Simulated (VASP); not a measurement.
# K (Im-3m) in VASP: single point with PBE

Aim: the single point of K with PBE.

Program: VASP 6.6.1. These are calculated values, not measurements. Logs are shortened: lines on timing, memory, paths and dates and some standing lists are left out, and cuts for length are marked.

**1. The cell of the first run**

The structure is cubic, space group Im-3m (No. 229). Conventional cell: a = 5.280 Å, b = 5.280 Å, c = 5.280 Å, α = 90.00°, β = 90.00°, γ = 90.00°.

**2. Single point, PBE**

INCAR

```
PREC     = Accurate       # precision mode
ENCUT    = 500            # plane-wave cutoff, eV
EDIFF    = 1E-6           # SCF threshold, eV
ISMEAR   = -1             # smearing method
SIGMA    = 0.05           # smearing width, eV
LREAL    = False          # projectors in reciprocal space
LASPH    = True           # aspherical terms in the spheres
NELM     = 120            # most SCF steps
ALGO     = Normal         # electronic algorithm
ISIF     = 2              # what is computed and relaxed
LWAVE    = False          # write WAVECAR
LCHARG   = False          # write CHGCAR
GGA      = PE             # functional
NBANDS   = 10             # bands
GGA_COMPAT= False
```

KPOINTS

```
Automatic mesh
0
Gamma
  11 11 11
```

POSCAR

```
K
1.0
   -2.6399754217      2.6399754217      2.6399754217
    2.6399754217     -2.6399754217      2.6399754217
    2.6399754217      2.6399754217     -2.6399754217
K
1
Direct
    0.0000000000      0.0000000000      0.0000000000
```

Potentials or basis: VASP PAW PBE potentials, release 64 (K_sv).

Started as:

```bash
$ cat potpaw_PBE.64/K_sv/POTCAR > POTCAR
$ mpirun -np 1 vasp_std > vasp.out
```

OUTCAR:

```text
PREC = Accurate
   ENCUT = 500
   EDIFF = 1E-6
   ISMEAR = -1
   LREAL = False
   LASPH = True
   NELM = 120
   ISIF = 2
   GGA = PE

 ion  position               nearest neighbor table
   1  0.000  0.000  0.000-

  LATTYP: Found a body centered cubic cell.
 ALAT       =     5.2799508434

  Lattice vectors:

 A1 = (  -2.6399754217,   2.6399754217,   2.6399754217)
 A2 = (   2.6399754217,  -2.6399754217,   2.6399754217)
 A3 = (   2.6399754217,   2.6399754217,  -2.6399754217)

Analysis of symmetry for initial positions (statically):
=====================================================================
 Subroutine PRICEL returns:
 Original cell was already a primitive cell.

 Routine SETGRP: Setting up the symmetry group for a
 body centered cubic supercell.

 Subroutine GETGRP returns: Found 48 space group operations
 (whereof 48 operations were pure point group operations)
 out of a pool of 48 trial point group operations.

The static configuration has the point symmetry O_h .

Analysis of symmetry for dynamics (positions and initial velocities):
=====================================================================
 Subroutine PRICEL returns:
 Original cell was already a primitive cell.

 Routine SETGRP: Setting up the symmetry group for a
 body centered cubic supercell.

 Subroutine GETGRP returns: Found 48 space group operations
 (whereof 48 operations were pure point group operations)
 out of a pool of 48 trial point group operations.

The dynamic configuration has the point symmetry O_h .

 Subroutine INISYM returns: Found 48 space group operations
 (whereof 48 operations are pure point group operations),
 and found     1 'primitive' translations

----------------------------------------------------------------------------------------

                                     Primitive cell

  volume of cell :      73.5969

  direct lattice vectors                    reciprocal lattice vectors
    -2.639975422  2.639975422  2.639975422     0.000000000  0.189395703  0.189395703
     2.639975422 -2.639975422  2.639975422     0.189395703  0.000000000  0.189395703
     2.639975422  2.639975422 -2.639975422     0.189395703  0.189395703  0.000000000

  length of vectors
     4.572571561  4.572571561  4.572571561     0.267845971  0.267845971  0.267845971

  position of ions in fractional coordinates (direct lattice)
     0.000000000  0.000000000  0.000000000

  ion indices of the primitive-cell ions
[... 78 lines left out ...]
   IBRION =     -1    ionic relax: 0-MD 1-quasi-New 2-CG
   NFREE  =      0    steps in history (QN), initial steepest desc. (CG)
   ISIF   =      2    stress and relaxation
   ISYM   =      2    0-nonsym 1-usesym 2-fastsym
   POTIM  = 0.5000    time-step for ionic-motion
   TEBEG  =    0.0;   TEEND  =   0.0 temperature during run
   PSTRESS=    0.0 pullay stress
   NELECT =       9.0000    total number of electrons
   NUPDOWN=      -1.0000    fix difference up-down
   EMIN   =  10.00;   EMAX   =-10.00  energy-range for DOS
   EFERMI =   0.00;   METHOD = LEGACY
   ISMEAR =    -1;   SIGMA  =   0.05  broadening in eV -4-tet -1-fermi 0-gaus
   EFERMI_NEDOS =   21; number of points for ismear=-14 and -15
   IALGO  =     38    algorithm
   IMIX   =      4    mixing-type and parameters
     AMIX     =   0.40;   BMIX     =  1.00
     AMIX_MAG =   1.60;   BMIX_MAG =  1.00
  volume/ion in A,a.u.               =      73.60       496.66
  Fermi-wavevector in a.u.,A,eV,Ry     =   0.812586  1.535564  8.983864  0.660295
  Thomas-Fermi vector in A             =   1.922155
   LORBIT       =      0    0 simple, 1 ext, 2 COOP (PROOUT), +10 PAW based schemes
   GGA     = PE    functional components
   LHFCALC =     F    Hartree Fock is set to
   AEXX    =    0.0000 exact exchange contribution
   IVDW    =     0    specifies the selected vdW correction
   LEPSILON=     F    determine dielectric tensor
   LRPA    =     F    only Hartree local field effects (RPA)
 non-spin polarized calculation
  energy-cutoff  :      500.00
  volume of cell :       73.60
 maximum number of plane-waves:      1902
 NGX is ok and might be reduce to    36

 number of electron       9.0000001 magnetization

 Free energy of the ion-electron system (eV)
  ---------------------------------------------------
  ext. energy  EPLUGINS =         0.00000000
  ---------------------------------------------------
  free energy    TOTEN  =        -1.05159664 eV

  energy without entropy =       -1.04615228  energy(sigma->0) =       -1.04887446

 E-fermi :  -0.0963     XC(G=0):  -5.6496

 val. band max:       -0.1336832200   @ k =  -0.3636   0.4545   0.0909
 cond. band min:      -0.0401227513   @ k =   0.1818   0.1818   0.1818
 fundamental gap:      0.0935604687
 Fermi energy:        -0.0962819109

 k-point     1 :       0.0000    0.0000    0.0000
  band No.  band energies     occupation
      1     -32.2538      2.00000
      2     -15.7033      2.00000
      3     -15.7033      2.00000
      4     -15.7033      2.00000
      5      -2.2766      2.00000
      6       4.1723      0.00000
      7       4.1723      0.00000
      8       4.1723      0.00000
      9       5.0811      0.00000
     10       5.0811      0.00000
[... 287 lines left out ...]
 k-point    24 :       0.3636    0.1818    0.0909
  band No.  band energies     occupation
      1     -32.2496      2.00000
      2     -15.7581      2.00000
      3     -15.7335      2.00000
      4     -15.7135      2.00000
      5       0.7973      0.00000
      6       0.8080      0.00000
      7       2.1490      0.00000
      8       3.9781      0.00000
      9       5.4690      0.00000
     10       5.6221      0.00000

 [... further k-points ...]

------------------------ aborting loop because EDIFF is reached ----------------------------------------

  FORCE on cell =-STRESS in cart. coord.  units (eV):
  Direction    XX          YY          ZZ          XY          YZ          ZX
  --------------------------------------------------------------------------------------
  -------------------------------------------------------------------------------------
  Total       -0.0020497     -0.0020497     -0.0020497     -0.0000000     -0.0000000     -0.0000000
  in kB       -0.0446202     -0.0446202     -0.0446202     -0.0000000     -0.0000000     -0.0000000
  external PRESSURE =      -0.0446202 kB  Pullay stress =       0.0000000 kB

 VOLUME and BASIS-vectors are now :
 -----------------------------------------------------------------------------
  energy-cutoff  :      500.00
  volume of cell :       73.60
      direct lattice vectors                 reciprocal lattice vectors
    -2.639975422  2.639975422  2.639975422     0.000000000  0.189395703  0.189395703
     2.639975422 -2.639975422  2.639975422     0.189395703  0.000000000  0.189395703
     2.639975422  2.639975422 -2.639975422     0.189395703  0.189395703  0.000000000

 POSITION                                       TOTAL-FORCE (eV/Angst)
 -----------------------------------------------------------------------------------
      0.00000      0.00000      0.00000         0.000000     -0.000000     -0.000000
 -----------------------------------------------------------------------------------
    total drift:                               -0.000000      0.000000      0.000000

  FREE ENERGIE OF THE ION-ELECTRON SYSTEM (eV)
  ---------------------------------------------------
  free  energy   TOTEN  =        -1.0515966383 eV

  energy  without entropy=       -1.0461522762  energy(sigma->0) =       -1.04887446
```

OSZICAR:

```text
N       E                     dE             d eps       ncg     rms          rms(c)
DAV:   1     0.433312087978E+02    0.43331E+02   -0.35193E+03  1120   0.667E+02
DAV:   2     0.374248804626E+00   -0.42957E+02   -0.42448E+02  1190   0.188E+02
DAV:   3    -0.101338784359E+01   -0.13876E+01   -0.13821E+01  1764   0.269E+01
DAV:   4    -0.105037782879E+01   -0.36990E-01   -0.36975E-01  1522   0.375E+00
DAV:   5    -0.105098783825E+01   -0.61001E-03   -0.60993E-03  1694   0.365E-01    0.198E+00
DAV:   6    -0.105112445015E+01   -0.13661E-03   -0.13526E-03  1748   0.231E-01    0.123E+00
DAV:   7    -0.105152454257E+01   -0.40009E-03   -0.27518E-03  1668   0.329E-01    0.533E-02
DAV:   8    -0.105158330436E+01   -0.58762E-04   -0.12585E-04  1398   0.131E-01    0.178E-02
DAV:   9    -0.105159740027E+01   -0.14096E-04   -0.14864E-05  1404   0.276E-02    0.569E-03
DAV:  10    -0.105159663833E+01    0.76193E-06   -0.22442E-06  1748   0.114E-02
   1 F= -.10515966E+01 E0= -.10488745E+01  d E =-.544436E-02
```

stdout:

```text
POSCAR found type information on POSCAR K
 POSCAR found :  1 types and       1 ions
 scaLAPACK will be used
 LDA part: xc-table for (Slater+PW92), standard interpolation
 POSCAR, INCAR and KPOINTS ok, starting setup
 FFT: planning ... GRIDC
 FFT: planning ... GRID_SOFT
 FFT: planning ... GRID
 WAVECAR not read
 entering main loop
```

Run time: 24 s. Hardware: 1 thread of Intel Xeon 8481C, shared host; peak memory 0.21 GiB.

What came out:

```
Free energy            : -1.0516 eV
Pressure               : 0.0 GPa
Band gap on the k mesh : zero (an odd number of electrons rules out a gap without spin polarisation)
```

The gap in the log of VASP goes by the Fermi energy; the results here count the filled bands.